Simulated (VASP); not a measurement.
# Na2Bi (P6/mmm) in VASP: notebook

Runs on Na2Bi. Level: PBE. Tasks: single point, relaxation of cell and atoms.

Everything below comes from runs of VASP 6.6.1. Logs are shortened: lines on timing, memory, paths and dates and some standing lists are left out, and cuts for length are marked.

## 1. The cell of the first run

The structure is hexagonal, space group P6/mmm (No. 191). Conventional cell: a = 5.303 Å, b = 5.303 Å, c = 3.487 Å, α = 90.00°, β = 90.00°, γ = 120.00°. Within 4.0 Å of Na (site symmetry -6m2) lie 5 Na at 3.06 to 3.49 Å and 6 Bi at 3.52 Å. Bi (site symmetry 6/mmm) has 2 Bi at 3.49 Å and 12 Na at 3.52 Å within 4.6 Å.

## 2. Single point, PBE

INCAR

```
PREC     = Accurate       # precision mode
ENCUT    = 500            # plane-wave cutoff, eV
EDIFF    = 1E-6           # SCF threshold, eV
ISMEAR   = 0              # smearing method
SIGMA    = 0.1            # smearing width, eV
LREAL    = F              # projectors in reciprocal space
LASPH    = T              # aspherical terms in the spheres
NELM     = 120            # most SCF steps
ALGO     = Normal         # electronic algorithm
ISIF     = 2              # what is computed and relaxed
LWAVE    = F              # write WAVECAR
LCHARG   = F              # write CHGCAR
GGA      = PE             # functional
NBANDS   = 22             # bands
GGA_COMPAT= F
```

KPOINTS

```
Automatic mesh
0
Gamma
  12 12 14
```

POSCAR

```
Na2Bi
1.0
    5.3028221757      0.0000000000      0.0000000000
   -2.6514110879      4.5923787159      0.0000000000
    0.0000000000      0.0000000000      3.4873016282
Na Bi
2 1
Direct
    0.3333333333      0.6666666667      0.5000000000
    0.6666666667      0.3333333333      0.5000000000
    0.0000000000      0.0000000000      0.0000000000
```

Potentials or basis: VASP PAW PBE potentials, release 64 (Na_pv, Bi_d).

Command:

```bash
cat potpaw_PBE.64/Na_pv/POTCAR potpaw_PBE.64/Bi_d/POTCAR > POTCAR
mpirun -np 1 vasp_std > vasp.out
```

OUTCAR:

```text
PREC = Accurate
   ENCUT = 500
   EDIFF = 1E-6
   ISMEAR = 0
   LREAL = F
   LASPH = T
   NELM = 120
   ISIF = 2
   GGA = PE

 ion  position               nearest neighbor table
   1  0.333  0.667  0.500-
   2  0.667  0.333  0.500-
   3  0.000  0.000  0.000-

  LATTYP: Found a hexagonal cell.
 ALAT       =     5.3028221757
 C/A-ratio  =     0.6576312599

  Lattice vectors:

 A1 = (   5.3028221757,   0.0000000000,   0.0000000000)
 A2 = (  -2.6514110879,   4.5923787159,   0.0000000000)
 A3 = (   0.0000000000,   0.0000000000,   3.4873016282)

Analysis of symmetry for initial positions (statically):
=====================================================================
 Subroutine PRICEL returns:
 Original cell was already a primitive cell.

 Routine SETGRP: Setting up the symmetry group for a
 hexagonal supercell.

 Subroutine GETGRP returns: Found 24 space group operations
 (whereof 24 operations were pure point group operations)
 out of a pool of 24 trial point group operations.

The static configuration has the point symmetry D_6h.

Analysis of symmetry for dynamics (positions and initial velocities):
=====================================================================
 Subroutine PRICEL returns:
 Original cell was already a primitive cell.

 Routine SETGRP: Setting up the symmetry group for a
 hexagonal supercell.

 Subroutine GETGRP returns: Found 24 space group operations
 (whereof 24 operations were pure point group operations)
 out of a pool of 24 trial point group operations.

The dynamic configuration has the point symmetry D_6h.

 Subroutine INISYM returns: Found 24 space group operations
 (whereof 24 operations are pure point group operations),
 and found     1 'primitive' translations

----------------------------------------------------------------------------------------

                                     Primitive cell

  volume of cell :      84.9247

  direct lattice vectors                    reciprocal lattice vectors
     5.302822176  0.000000000  0.000000000     0.188578830  0.108876038  0.000000000
    -2.651411088  4.592378716  0.000000000     0.000000000  0.217752076  0.000000000
     0.000000000  0.000000000  3.487301628     0.000000000  0.000000000  0.286754662

  length of vectors
     5.302822176  5.302822176  3.487301628     0.217752076  0.217752076  0.286754662

  position of ions in fractional coordinates (direct lattice)
     0.333333333  0.666666667  0.500000000
     0.666666667  0.333333333  0.500000000
     0.000000000  0.000000000  0.000000000

  ion indices of the primitive-cell ions
   primitive index   ion index
                 1           1
                 2           2
                 3           3

----------------------------------------------------------------------------------------

 KPOINTS: Automatic mesh

Automatic generation of k-mesh.
 Grid dimensions read from file:
 generate k-points for:   12   12   14

 Generating k-lattice:

  Cartesian coordinates                     Fractional coordinates (reciprocal lattice)
     0.015714902  0.009073003  0.000000000     0.083333333  0.000000000  0.000000000
     0.000000000  0.018146006  0.000000000     0.000000000  0.083333333  0.000000000
     0.000000000  0.000000000  0.020482476     0.000000000  0.000000000  0.071428571

  Length of vectors
     0.018146006  0.018146006  0.020482476

  Shift w.r.t. Gamma in fractional coordinates (k-lattice)
     0.000000000  0.000000000  0.000000000

 Subroutine IBZKPT returns following result:
 ===========================================

 Found    152 irreducible k-points:

 Following reciprocal coordinates:
            Coordinates               Weight
  0.000000  0.000000  0.000000      1.000000
  0.083333  0.000000  0.000000      6.000000
  0.166667  0.000000  0.000000      6.000000
  0.250000  0.000000  0.000000      6.000000
  0.333333 -0.000000  0.000000      6.000000
  0.416667 -0.000000  0.000000      6.000000
[... 16 lines left out ...]
  0.250000  0.000000  0.071429     12.000000
  0.333333 -0.000000  0.071429     12.000000
 [... further k-points ...]
   k-points           NKPTS =    152   k-points in BZ     NKDIM =    152   number of bands    NBANDS=     22
   number of dos      NEDOS =    301   number of ions     NIONS =      3
   total plane-waves  NPLWV =  44800
   dimension x,y,z NGX =    40 NGY =   40 NGZ =   28
   dimension x,y,z NGXF=    80 NGYF=   80 NGZF=   56
   ions per type =               2   1
   NGX,Y,Z   is equivalent  to a cutoff of  12.54, 12.54, 13.35 a.u.
   NGXF,Y,Z  is equivalent  to a cutoff of  25.08, 25.08, 26.70 a.u.
 SYSTEM =  unknown system
   PREC   = accura    normal or accurate (medium, high low for compatibility)
   ISTART =      0    job   : 0-new  1-cont  2-samecut
   ICHARG =      2    charge: 1-file 2-atom 10-const
   ISPIN  =      1    spin polarized calculation?
   LNONCOLLINEAR =      F non collinear calculations
   LSORBIT =      F    spin-orbit coupling
   LASPH  =      T    aspherical Exc in radial PAW
   ENCUT  =  500.0 eV  36.75 Ry    6.06 a.u.   9.67  9.67  6.36*2*pi/ulx,y,z
   NELM   =    120;   NELMIN=  2; NELMDL= -5     # of ELM steps
   EDIFF  = 0.1E-05   stopping-criterion for ELM
   LREAL  =      F    real-space projection
   EDIFFG = 0.1E-04   stopping-criterion for IOM
   NSW    =      0    number of steps for IOM
   IBRION =     -1    ionic relax: 0-MD 1-quasi-New 2-CG
   NFREE  =      0    steps in history (QN), initial steepest desc. (CG)
   ISIF   =      2    stress and relaxation
   ISYM   =      2    0-nonsym 1-usesym 2-fastsym
   POTIM  = 0.5000    time-step for ionic-motion
   TEBEG  =    0.0;   TEEND  =   0.0 temperature during run
   PSTRESS=    0.0 pullay stress
   NELECT =      29.0000    total number of electrons
   NUPDOWN=      -1.0000    fix difference up-down
   EMIN   =  10.00;   EMAX   =-10.00  energy-range for DOS
   EFERMI =   0.00;   METHOD = LEGACY
   ISMEAR =     0;   SIGMA  =   0.10  broadening in eV -4-tet -1-fermi 0-gaus
   EFERMI_NEDOS =   21; number of points for ismear=-14 and -15
   IALGO  =     38    algorithm
   IMIX   =      4    mixing-type and parameters
     AMIX     =   0.40;   BMIX     =  1.00
     AMIX_MAG =   1.60;   BMIX_MAG =  1.00
  volume/ion in A,a.u.               =      28.31       191.03
  Fermi-wavevector in a.u.,A,eV,Ry     =   1.144272  2.162361 17.814914  1.309359
  Thomas-Fermi vector in A             =   2.280965
   LORBIT       =      0    0 simple, 1 ext, 2 COOP (PROOUT), +10 PAW based schemes
   GGA     = PE    functional components
   LHFCALC =     F    Hartree Fock is set to
   AEXX    =    0.0000 exact exchange contribution
   IVDW    =     0    specifies the selected vdW correction
   LEPSILON=     F    determine dielectric tensor
   LRPA    =     F    only Hartree local field effects (RPA)
 non-spin polarized calculation
 Gauss-broadening in eV      SIGMA  =   0.10
  energy-cutoff  :      500.00
  volume of cell :       84.92
 maximum number of plane-waves:      2191
 NGX is ok and might be reduce to    40

 number of electron      28.9999981 magnetization

 Free energy of the ion-electron system (eV)
  ---------------------------------------------------
  ext. energy  EPLUGINS =         0.00000000
  ---------------------------------------------------
  free energy    TOTEN  =        -7.43623964 eV

  energy without entropy =       -7.42873337  energy(sigma->0) =       -7.43248651

 E-fermi :   3.3932     XC(G=0):  -8.4016

 val. band max:        3.3910932579   @ k =   0.2500   0.1667   0.2143
 cond. band min:       3.3946570999   @ k =   0.0833   0.0000   0.3571
 fundamental gap:      0.0035638420
 Fermi energy:         3.3932223232

 k-point     1 :       0.0000    0.0000    0.0000
  band No.  band energies     occupation
      1     -21.4579      2.00000
      2     -21.4579      2.00000
      3     -21.3803      2.00000
      4     -21.3760      2.00000
      5     -21.3760      2.00000
      6     -21.3611      2.00000
[... 14 lines left out ...]
     21      14.7619      0.00000
     22      14.7619      0.00000

 k-point     2 :       0.0833    0.0000    0.0000
  band No.  band energies     occupation
      1     -21.4584      2.00000
      2     -21.4569      2.00000
      3     -21.3800      2.00000
      4     -21.3771      2.00000
      5     -21.3754      2.00000
      6     -21.3614      2.00000
[... 14 lines left out ...]
     21      14.5129      0.00000
     22      14.6923      0.00000

 k-point     3 :       0.1667    0.0000    0.0000
  band No.  band energies     occupation
      1     -21.4598      2.00000
      2     -21.4539      2.00000
      3     -21.3802      2.00000
      4     -21.3792      2.00000
      5     -21.3740      2.00000
      6     -21.3623      2.00000
[... 14 lines left out ...]
     21      13.9528      0.00000
     22      14.2547      0.00000

 k-point     4 :       0.2500    0.0000    0.0000
  band No.  band energies     occupation
      1     -21.4617      2.00000
      2     -21.4496      2.00000
      3     -21.3848      2.00000
      4     -21.3779      2.00000
      5     -21.3721      2.00000
      6     -21.3636      2.00000
[... 14 lines left out ...]
     21      13.2693      0.00000
     22      13.6038      0.00000

 k-point     5 :       0.3333   -0.0000    0.0000
  band No.  band energies     occupation
      1     -21.4634      2.00000
      2     -21.4448      2.00000
      3     -21.3899      2.00000
      4     -21.3764      2.00000
      5     -21.3703      2.00000
      6     -21.3652      2.00000
[... 14 lines left out ...]
     21      12.4411      0.00000
     22      12.5400      0.00000

 k-point     6 :       0.4167   -0.0000    0.0000
  band No.  band energies     occupation
      1     -21.4647      2.00000
      2     -21.4407      2.00000
      3     -21.3941      2.00000
      4     -21.3748      2.00000
      5     -21.3691      2.00000
      6     -21.3667      2.00000
[... 14 lines left out ...]
     21      11.6559      0.00000
     22      12.2896      0.00000

 k-point     7 :       0.5000    0.0000    0.0000
  band No.  band energies     occupation
      1     -21.4651      2.00000
      2     -21.4391      2.00000
      3     -21.3959      2.00000
      4     -21.3741      2.00000
      5     -21.3686      2.00000
      6     -21.3675      2.00000
[... 324 lines left out ...]
      6     -21.3628      2.00000
[... 14 lines left out ...]
     21      13.9050      0.00000
     22      13.9050      0.00000

 k-point    21 :       0.0833    0.0000    0.0714
  band No.  band energies     occupation
      1     -21.4581      2.00000
      2     -21.4566      2.00000
      3     -21.3820      2.00000
      4     -21.3769      2.00000
      5     -21.3753      2.00000
      6     -21.3631      2.00000
[... 14 lines left out ...]
     21      13.3955      0.00000
     22      13.7959      0.00000

 k-point    22 :       0.1667    0.0000    0.0714
  band No.  band energies     occupation
      1     -21.4596      2.00000
      2     -21.4537      2.00000
      3     -21.3812      2.00000
      4     -21.3799      2.00000
      5     -21.3739      2.00000
      6     -21.3640      2.00000
[... 14 lines left out ...]
     21      12.7699      0.00000
     22      13.5516      0.00000

 k-point    23 :       0.2500    0.0000    0.0714
  band No.  band energies     occupation
      1     -21.4614      2.00000
      2     -21.4494      2.00000
      3     -21.3846      2.00000
      4     -21.3799      2.00000
      5     -21.3720      2.00000
      6     -21.3653      2.00000
[... 14 lines left out ...]
     21      12.2006      0.00000
     22      13.2093      0.00000

 k-point    24 :       0.3333   -0.0000    0.0714
  band No.  band energies     occupation
      1     -21.4632      2.00000
      2     -21.4446      2.00000
      3     -21.3897      2.00000
      4     -21.3783      2.00000
      5     -21.3702      2.00000
      6     -21.3669      2.00000
[... 14 lines left out ...]
     21      11.8086      0.00000
     22      12.4232      0.00000

 [... further k-points ...]

------------------------ aborting loop because EDIFF is reached ----------------------------------------

  FORCE on cell =-STRESS in cart. coord.  units (eV):
  Direction    XX          YY          ZZ          XY          YZ          ZX
  --------------------------------------------------------------------------------------
  -------------------------------------------------------------------------------------
  Total        0.0116755      0.0116755      0.0022445     -0.0000000     -0.0000000      0.0000000
  in kB        0.2202674      0.2202674      0.0423439     -0.0000000     -0.0000000      0.0000000
  external PRESSURE =       0.1609596 kB  Pullay stress =       0.0000000 kB

 VOLUME and BASIS-vectors are now :
 -----------------------------------------------------------------------------
  energy-cutoff  :      500.00
  volume of cell :       84.92
      direct lattice vectors                 reciprocal lattice vectors
     5.302822176  0.000000000  0.000000000     0.188578830  0.108876038  0.000000000
    -2.651411088  4.592378716  0.000000000     0.000000000  0.217752076  0.000000000
     0.000000000  0.000000000  3.487301628     0.000000000  0.000000000  0.286754662

 POSITION                                       TOTAL-FORCE (eV/Angst)
 -----------------------------------------------------------------------------------
     -0.00000      3.06159      1.74365         0.000000      0.000000      0.000000
      2.65141      1.53079      1.74365        -0.000000      0.000000      0.000000
      0.00000      0.00000      0.00000         0.000000      0.000000      0.000000
 -----------------------------------------------------------------------------------
    total drift:                               -0.000000      0.000000      0.000000

  FREE ENERGIE OF THE ION-ELECTRON SYSTEM (eV)
  ---------------------------------------------------
  free  energy   TOTEN  =        -7.4362396432 eV

  energy  without entropy=       -7.4287333696  energy(sigma->0) =       -7.43248651
```

Wall time 3.3 min (1 thread of Oxide Virtual Turin-like, shared host); peak memory 0.33 GiB.

What came out:

| Property | Result |
| --- | --- |
| Free energy | -7.4362 eV |
| Pressure | 0.0 GPa |
| Band gap on the k mesh | zero (an odd number of electrons rules out a gap without spin polarisation) |

Levels at points of the mesh, in eV from the Fermi level:
```tsv
k point	band 12	band 13	band 14	band 15	band 16	band 17
(0.00, 0.00, 0.00)	-10.86	-1.23	-1.23	-0.41	2.82	2.82
(0.50, 0.00, 0.00)	-10.67	-3.50	-1.74	0.65	3.61	5.38
(0.00, 0.00, 0.50)	-9.43	-3.56	0.52	0.52	2.18	3.98
(0.50, 0.00, 0.50)	-9.31	-3.09	-1.38	0.00	1.38	3.13
```

Caveat: spin-orbit coupling is left out, which moves the levels of the heavy elements.

## 3. Relaxation of cell and atoms, PBE

INCAR

```
SYSTEM = Na2Bi
PREC     = Accurate       ! precision mode
ENCUT    = 500            ! plane-wave cutoff, eV
EDIFF    = 1E-7           ! SCF threshold, eV
ISMEAR   = 0              ! smearing method
SIGMA    = 0.1            ! smearing width, eV
LREAL    = .False.        ! projectors in reciprocal space
LASPH    = .True.         ! aspherical terms in the spheres
NELM     = 120            ! most SCF steps
ALGO     = Normal         ! electronic algorithm
ISIF     = 3              ! what is computed and relaxed
LWAVE    = .False.        ! write WAVECAR
LCHARG   = .False.        ! write CHGCAR
GGA      = PE             ! functional
IBRION   = 2              ! ionic algorithm
NSW      = 100            ! ionic steps
EDIFFG   = -0.01          ! ionic threshold
GGA_COMPAT= .False.      
NELMIN   = 4
```

KPOINTS

```
regular mesh
0
Gamma
  12 12 14
  0 0 0
```

POSCAR

```
Na2Bi
1.0
    5.3726409864      0.0000000000      0.0000000000
   -2.6863204932      4.6528435797      0.0000000000
    0.0000000000      0.0000000000      3.3952096552
Na Bi
2 1
Direct
    0.3333333333      0.6666666667      0.5000000000
    0.6666666667      0.3333333333      0.5000000000
    0.0000000000      0.0000000000      0.0000000000
```

Potentials or basis: VASP PAW PBE potentials, release 64 (Na_pv, Bi_d).

Command:

```bash
cat potpaw_PBE.64/Na_pv/POTCAR potpaw_PBE.64/Bi_d/POTCAR > POTCAR
mpirun -np 1 vasp_std > vasp.out
```

Wall time 12 min (1 thread of Oxide Virtual Turin-like, shared host); peak memory 0.33 GiB.

It converged, with:

```yaml
Free_energy: -7.4361 eV
Relaxed_volume: 28.35 Å³/atom
Relaxed_cell: a = 5.308 Å, b = 5.308 Å, c = 3.486 Å, α = 90.00°, β = 90.00°, γ = 120.00°
Space_group_after_relaxing_to_0.1_Å: P6/mmm (No. 191)
Energy_gained_by_relaxing: 3.7 meV/atom
Ionic_steps: 6
Pressure_after_relaxing: 0.0 GPa
Band_gap_on_the_k_mesh: zero (an odd number of electrons rules out a gap without spin polarisation)
```

The path:
```csv
step,energy change (eV),largest force (eV/Å),pressure (GPa),volume (Å³)
1,0.0000,0.0000,0.19,84.87
2,-0.0071,0.0000,0.03,85.28
3,-0.0099,0.0000,-0.28,86.07
4,-0.0105,0.0000,-0.19,85.82
5,-0.0110,0.0000,-0.07,85.30
6,-0.0111,0.0000,-0.01,85.04
```

Final structure:
```xyz
3
Lattice="5.3076 0.0000 0.0000 -2.6538 4.5965 0.0000 0.0000 0.0000 3.4857" Properties=species:S:1:pos:R:3 pbc="T T T"
Na    0.0000    3.0644    1.7428
Na    2.6538    1.5322    1.7428
Bi    0.0000    0.0000    0.0000
```

Levels at points of the mesh, in eV from the Fermi level:
```csv
k point,band 12,band 13,band 14,band 15,band 16,band 17
"(0.00, 0.00, 0.00)",-10.86,-1.23,-1.23,-0.42,2.81,2.81
"(0.50, 0.00, 0.00)",-10.68,-3.50,-1.75,0.64,3.62,5.36
"(0.00, 0.00, 0.50)",-9.43,-3.56,0.52,0.52,2.17,3.97
"(0.50, 0.00, 0.50)",-9.31,-3.09,-1.38,0.00,1.38,3.12
```

Caveat: spin-orbit coupling is left out, which moves the levels of the heavy elements.
